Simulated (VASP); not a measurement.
# WS2 (P-3m1) in VASP: further runs

The runs below take WS2 through single point, with PBE+D3(BJ).

Program: VASP 6.6.1. These are calculated values, not measurements. Logs are shortened: lines on timing, memory, paths and dates and some standing lists are left out, and cuts for length are marked.

### 1 The cell of the first run

The typed cell holds 6 atoms: a = 3.060 Å, b = 3.060 Å, c = 11.781 Å, α = 90.00°, β = 90.00°, γ = 120.00°.

### 2 Single point, PBE+D3(BJ) (equal strain along all axes, cell held: -3.0 %, then relaxed in part)

File INCAR:

```
  ALGO = Normal
  EDIFF = 1E-6
  ENCUT = 520
  GGA = PE
  ISIF = 2
  ISMEAR = 0
  IVDW = 12
  LASPH = T
  LCHARG = F
  LREAL = F
  LWAVE = F
  NBANDS = 35
  NELM = 80
  PREC = Accurate
  SIGMA = 0.02
```

File KPOINTS:

```
k-points
0
Gamma
  12 12 4
```

File POSCAR:

```
WS2
1.0
    3.0595335498      0.0000000000      0.0000000000
   -1.5297667749      2.6496337778      0.0000000000
    0.0000000000      0.0000000000     11.7811103733
W S
2 4
Direct
    0.3333333333      0.6666666667      0.7500339188
    0.6666666667      0.3333333333      0.2499660812
    0.3333333333      0.6666666667      0.1140096144
    0.6666666667      0.3333333333      0.6140767716
    0.3333333333      0.6666666667      0.3859232284
    0.6666666667      0.3333333333      0.8859903856
```

Potentials or basis: VASP PAW PBE potentials, release 64 (W_sv, S).

Launch:

```sh
cat potpaw_PBE.64/W_sv/POTCAR potpaw_PBE.64/S/POTCAR > POTCAR
mpirun -np 1 vasp_std > vasp.out
```

OUTCAR:

```text
EDIFF = 1E-6
   ENCUT = 520
   GGA = PE
   ISIF = 2
   ISMEAR = 0
   IVDW = 12
   LASPH = T
   LREAL = F
   NELM = 80
   PREC = Accurate
 IVDW          = 12

 ion  position               nearest neighbor table
   1  0.333  0.667  0.750-   6 2.38   6 2.38   6 2.38   4 2.38   4 2.38   4 2.38
   2  0.667  0.333  0.250-   3 2.38   3 2.38   3 2.38   5 2.38   5 2.38   5 2.38
   3  0.333  0.667  0.114-   2 2.38   2 2.38   2 2.38
   4  0.667  0.333  0.614-   1 2.38   1 2.38   1 2.38
   5  0.333  0.667  0.386-   2 2.38   2 2.38   2 2.38
   6  0.667  0.333  0.886-   1 2.38   1 2.38   1 2.38

  LATTYP: Found a hexagonal cell.
 ALAT       =     3.0595335498
 C/A-ratio  =     3.8506230383

  Lattice vectors:

 A1 = (   3.0595335498,   0.0000000000,   0.0000000000)
 A2 = (  -1.5297667749,   2.6496337778,   0.0000000000)
 A3 = (   0.0000000000,   0.0000000000,  11.7811103733)

Analysis of symmetry for initial positions (statically):
=====================================================================
 Subroutine PRICEL returns:
 Original cell was already a primitive cell.

 Routine SETGRP: Setting up the symmetry group for a
 hexagonal supercell.

 Subroutine GETGRP returns: Found 12 space group operations
 (whereof 12 operations were pure point group operations)
 out of a pool of 24 trial point group operations.

The static configuration has the point symmetry D_3d.

Analysis of symmetry for dynamics (positions and initial velocities):
=====================================================================
 Subroutine PRICEL returns:
 Original cell was already a primitive cell.

 Routine SETGRP: Setting up the symmetry group for a
 hexagonal supercell.

 Subroutine GETGRP returns: Found 12 space group operations
 (whereof 12 operations were pure point group operations)
 out of a pool of 24 trial point group operations.

The dynamic configuration has the point symmetry D_3d.

 Subroutine INISYM returns: Found 12 space group operations
 (whereof 12 operations are pure point group operations),
 and found     1 'primitive' translations

----------------------------------------------------------------------------------------

                                     Primitive cell

  volume of cell :      95.5053

  direct lattice vectors                    reciprocal lattice vectors
     3.059533550  0.000000000  0.000000000     0.326847208  0.188705324  0.000000000
    -1.529766775  2.649633778  0.000000000     0.000000000  0.377410648  0.000000000
     0.000000000  0.000000000 11.781110373     0.000000000  0.000000000  0.084881643

  length of vectors
     3.059533550  3.059533550 11.781110373     0.377410648  0.377410648  0.084881643

  position of ions in fractional coordinates (direct lattice)
     0.333333333  0.666666667  0.750033919
     0.666666667  0.333333333  0.249966081
     0.333333333  0.666666667  0.114009614
     0.666666667  0.333333333  0.614076772
     0.333333333  0.666666667  0.385923228
     0.666666667  0.333333333  0.885990386

  ion indices of the primitive-cell ions
   primitive index   ion index
                 1           1
                 2           2
                 3           3
                 4           4
                 5           5
                 6           6

----------------------------------------------------------------------------------------

 KPOINTS: k-points

Automatic generation of k-mesh.
 Grid dimensions read from file:
 generate k-points for:   12   12    4

 Generating k-lattice:

  Cartesian coordinates                     Fractional coordinates (reciprocal lattice)
     0.027237267  0.015725444  0.000000000     0.083333333  0.000000000  0.000000000
     0.000000000  0.031450887  0.000000000     0.000000000  0.083333333  0.000000000
     0.000000000  0.000000000  0.021220411     0.000000000  0.000000000  0.250000000

  Length of vectors
     0.031450887  0.031450887  0.021220411

  Shift w.r.t. Gamma in fractional coordinates (k-lattice)
     0.000000000  0.000000000  0.000000000

 Subroutine IBZKPT returns following result:
 ===========================================

 Found     69 irreducible k-points:

 Following reciprocal coordinates:
            Coordinates               Weight
  0.000000  0.000000  0.000000      1.000000
  0.083333  0.000000  0.000000      6.000000
  0.166667  0.000000  0.000000      6.000000
  0.250000 -0.000000  0.000000      6.000000
  0.333333 -0.000000  0.000000      6.000000
  0.416667 -0.000000  0.000000      6.000000
[... 16 lines left out ...]
  0.166667  0.000000  0.250000      6.000000
  0.000000  0.166667  0.250000      6.000000
 [... further k-points ...]
   k-points           NKPTS =     69   k-points in BZ     NKDIM =     69   number of bands    NBANDS=     35
   number of dos      NEDOS =    301   number of ions     NIONS =      6
   total plane-waves  NPLWV =  51840
   dimension x,y,z NGX =    24 NGY =   24 NGZ =   90
   dimension x,y,z NGXF=    48 NGYF=   48 NGZF=  180
   ions per type =               2   4
   NGX,Y,Z   is equivalent  to a cutoff of  13.04, 13.04, 12.70 a.u.
   NGXF,Y,Z  is equivalent  to a cutoff of  26.08, 26.08, 25.40 a.u.
 SYSTEM =  unknown system
   PREC   = accura    normal or accurate (medium, high low for compatibility)
   ISTART =      0    job   : 0-new  1-cont  2-samecut
   ICHARG =      2    charge: 1-file 2-atom 10-const
   ISPIN  =      1    spin polarized calculation?
   LNONCOLLINEAR =      F non collinear calculations
   LSORBIT =      F    spin-orbit coupling
   LASPH  =      T    aspherical Exc in radial PAW
   ENCUT  =  520.0 eV  38.22 Ry    6.18 a.u.   5.69  5.69 21.91*2*pi/ulx,y,z
   NELM   =     80;   NELMIN=  2; NELMDL= -5     # of ELM steps
   EDIFF  = 0.1E-05   stopping-criterion for ELM
   LREAL  =      F    real-space projection
   EDIFFG = 0.1E-04   stopping-criterion for IOM
   NSW    =      0    number of steps for IOM
   IBRION =     -1    ionic relax: 0-MD 1-quasi-New 2-CG
   NFREE  =      0    steps in history (QN), initial steepest desc. (CG)
   ISIF   =      2    stress and relaxation
   ISYM   =      2    0-nonsym 1-usesym 2-fastsym
   POTIM  = 0.5000    time-step for ionic-motion
   TEBEG  =    0.0;   TEEND  =   0.0 temperature during run
   PSTRESS=    0.0 pullay stress
   NELECT =      52.0000    total number of electrons
   NUPDOWN=      -1.0000    fix difference up-down
   EMIN   =  10.00;   EMAX   =-10.00  energy-range for DOS
   EFERMI =   0.00;   METHOD = LEGACY
   ISMEAR =     0;   SIGMA  =   0.02  broadening in eV -4-tet -1-fermi 0-gaus
   EFERMI_NEDOS =   21; number of points for ismear=-14 and -15
   IALGO  =     38    algorithm
   IMIX   =      4    mixing-type and parameters
     AMIX     =   0.40;   BMIX     =  1.00
     AMIX_MAG =   1.60;   BMIX_MAG =  1.00
  volume/ion in A,a.u.               =      15.92       107.42
  Fermi-wavevector in a.u.,A,eV,Ry     =   1.336801  2.526188 24.314123  1.787038
  Thomas-Fermi vector in A             =   2.465400
   LORBIT       =      0    0 simple, 1 ext, 2 COOP (PROOUT), +10 PAW based schemes
   GGA     = PE    functional components
   LHFCALC =     F    Hartree Fock is set to
   AEXX    =    0.0000 exact exchange contribution
   IVDW    =    12    specifies the selected vdW correction
   LEPSILON=     F    determine dielectric tensor
   LRPA    =     F    only Hartree local field effects (RPA)
 non-spin polarized calculation
 Gauss-broadening in eV      SIGMA  =   0.02
  energy-cutoff  :      520.00
  volume of cell :       95.51
 maximum number of plane-waves:      2587
 NGX is ok and might be reduce to    24

 number of electron      52.0000002 magnetization

 Free energy of the ion-electron system (eV)
  ---------------------------------------------------
  ext. energy  EPLUGINS =         0.00000000
  ---------------------------------------------------
  free energy    TOTEN  =       -46.69018894 eV

  energy without entropy =      -46.69018894  energy(sigma->0) =      -46.69018894

 E-fermi :   8.9967     XC(G=0): -11.6313

 val. band max:        8.8850630050   @ k =   0.0000   0.0000   0.0000
 cond. band min:       9.5792615634   @ k =   0.1667   0.1667   0.0000
 fundamental gap:      0.6941985584
 Fermi energy:         8.9967392547

 k-point     1 :       0.0000    0.0000    0.0000
  band No.  band energies     occupation
      1     -65.6008      2.00000
      2     -65.6007      2.00000
      3     -29.9403      2.00000
      4     -29.9402      2.00000
      5     -29.6427      2.00000
      6     -29.6427      2.00000
[... 27 lines left out ...]
     34      11.6383      0.00000
     35      14.2987      0.00000

 k-point     2 :       0.0833    0.0000    0.0000
  band No.  band energies     occupation
      1     -65.5988      2.00000
      2     -65.5988      2.00000
      3     -29.9340      2.00000
      4     -29.9339      2.00000
      5     -29.6772      2.00000
      6     -29.6772      2.00000
[... 27 lines left out ...]
     34      11.7079      0.00000
     35      14.8827      0.00000

 k-point     3 :       0.1667    0.0000    0.0000
  band No.  band energies     occupation
      1     -65.5934      2.00000
      2     -65.5934      2.00000
      3     -29.9167      2.00000
      4     -29.9166      2.00000
      5     -29.7704      2.00000
      6     -29.7704      2.00000
[... 27 lines left out ...]
     34      12.2905      0.00000
     35      15.8786      0.00000
[... 723 lines left out ...]
 k-point    23 :       0.1667    0.0000    0.2500
  band No.  band energies     occupation
      1     -65.5934      2.00000
      2     -65.5934      2.00000
      3     -29.9167      2.00000
      4     -29.9166      2.00000
      5     -29.7704      2.00000
      6     -29.7704      2.00000
[... 27 lines left out ...]
     34      12.2654      0.00000
     35      15.9069      0.00000

 k-point    24 :       0.0000    0.1667    0.2500
  band No.  band energies     occupation
      1     -65.5934      2.00000
      2     -65.5934      2.00000
      3     -29.9167      2.00000
      4     -29.9166      2.00000
      5     -29.7704      2.00000
      6     -29.7704      2.00000
[... 27 lines left out ...]
     34      12.2654      0.00000
     35      15.9088      0.00000

 [... further k-points ...]

------------------------ aborting loop because EDIFF is reached ----------------------------------------

 Edisp (eV)   -2.87519

 E8    (eV) :    -1.2097

  FORCE on cell =-STRESS in cart. coord.  units (eV):
  Direction    XX          YY          ZZ          XY          YZ          ZX
  --------------------------------------------------------------------------------------
  -------------------------------------------------------------------------------------
  Total       6.72692     6.72692     2.38348     0.00000     0.00000     0.00000
  in kB     112.84948   112.84948    39.98475     0.00000     0.00000     0.00000
  external pressure =       88.56 kB  Pullay stress =        0.00 kB

 VOLUME and BASIS-vectors are now :
 -----------------------------------------------------------------------------
  energy-cutoff  :      520.00
  volume of cell :       95.51
      direct lattice vectors                 reciprocal lattice vectors
     3.059533550  0.000000000  0.000000000     0.326847208  0.188705324  0.000000000
    -1.529766775  2.649633778  0.000000000     0.000000000  0.377410648  0.000000000
     0.000000000  0.000000000 11.781110373     0.000000000  0.000000000  0.084881643

 POSITION                                       TOTAL-FORCE (eV/Angst)
 -----------------------------------------------------------------------------------
     -0.00000      1.76642      8.83623         0.000000      0.000000     -0.000594
      1.52977      0.88321      2.94488        -0.000000      0.000000      0.000594
     -0.00000      1.76642      1.34316         0.000000      0.000000     -0.000225
      1.52977      0.88321      7.23451         0.000000      0.000000     -0.001582
     -0.00000      1.76642      4.54660        -0.000000     -0.000000      0.001582
      1.52977      0.88321     10.43795         0.000000     -0.000000      0.000225
 -----------------------------------------------------------------------------------
    total drift:                                0.000000     -0.000000      0.000000

  FREE ENERGIE OF THE ION-ELECTRON SYSTEM (eV)
  ---------------------------------------------------
  free  energy   TOTEN  =       -49.5653765422 eV

  energy  without entropy=      -49.5653765422  energy(sigma->0) =      -49.56537654
```

Wall time 2.3 min (1 thread of Intel Xeon 6975P-C (Granite Rapids), shared host); peak memory 0.34 GiB.

Results:

```
Free energy                : -49.5654 eV
Pressure                   : 8.9 GPa
Band gap on the k mesh     : 0.69 eV (least direct gap 1.94 eV)
Dispersion energy per atom : -0.479 eV
```

Caveat: the cell differs from its parent crystal (equal strain along all axes, cell held: -3.0 %, then relaxed in part); the stress differs along the axes, from 4 to 11 GPa; spin-orbit coupling is left out, which moves the levels of the heavy elements. A k mesh can miss the band edges.

### 3 Single point, PBE+D3(BJ)

File INCAR:

```
SYSTEM = WS2
PREC = Accurate
ENCUT = 520
EDIFF = 1E-7
ISMEAR = 0
SIGMA = 0.02
LREAL = .False.
LASPH = .True.
NELM = 80
ALGO = Normal
ISIF = 2
LWAVE = .False.
LCHARG = .False.
GGA = PE
IVDW = 12
NBANDS = 35
```

File KPOINTS:

```
Automatic mesh
0
Gamma
  12 12 4
  0 0 0
```

POSCAR is that of step 2.

Potentials or basis: VASP PAW PBE potentials, release 64 (W_sv, S).

Launch:

```sh
cat potpaw_PBE.64/W_sv/POTCAR potpaw_PBE.64/S/POTCAR > POTCAR
mpirun -np 1 vasp_std > vasp.out
```

It took 2 min on 1 thread of Intel Xeon 6975P-C (Granite Rapids), shared host; peak memory 0.34 GiB.

Results (log left out):

```
Free energy                : -49.5654 eV
Pressure                   : 8.9 GPa
Band gap on the k mesh     : 0.69 eV (least direct gap 1.94 eV)
Dispersion energy per atom : -0.479 eV
```

Forces in eV/Å, atoms in the order of the input:
```
W    0.000  0.000 -0.001
W    0.000  0.000  0.001
S    0.000  0.000 -0.001
S    0.000  0.000 -0.002
S    0.000  0.000  0.002
S    0.000  0.000  0.001
```

Stress tensor (GPa, compression positive):
```
11.28  0.00  0.00
 0.00 11.28  0.00
 0.00  0.00  4.00
```

Levels at points of the mesh, in eV from the valence-band top:
```tsv
k point	band 23	band 24	band 25	band 26	band 27	band 28	band 29	band 30
(0.00, 0.00, 0.00)	-1.90	-1.75	-1.26	0.00	2.39	2.39	2.53	2.53
(0.50, 0.00, 0.00)	-1.89	-1.86	-1.64	-1.43	2.59	2.79	2.86	3.12
(0.00, 0.00, 0.50)	-1.95	-1.95	-0.34	-0.33	2.47	2.47	2.47	2.47
(0.50, 0.00, 0.50)	-1.74	-1.74	-1.65	-1.65	2.81	2.81	2.98	2.98
```

Caveat: the stress differs along the axes, from 4 to 11 GPa; spin-orbit coupling is left out, which moves the levels of the heavy elements. A k mesh can miss the band edges.
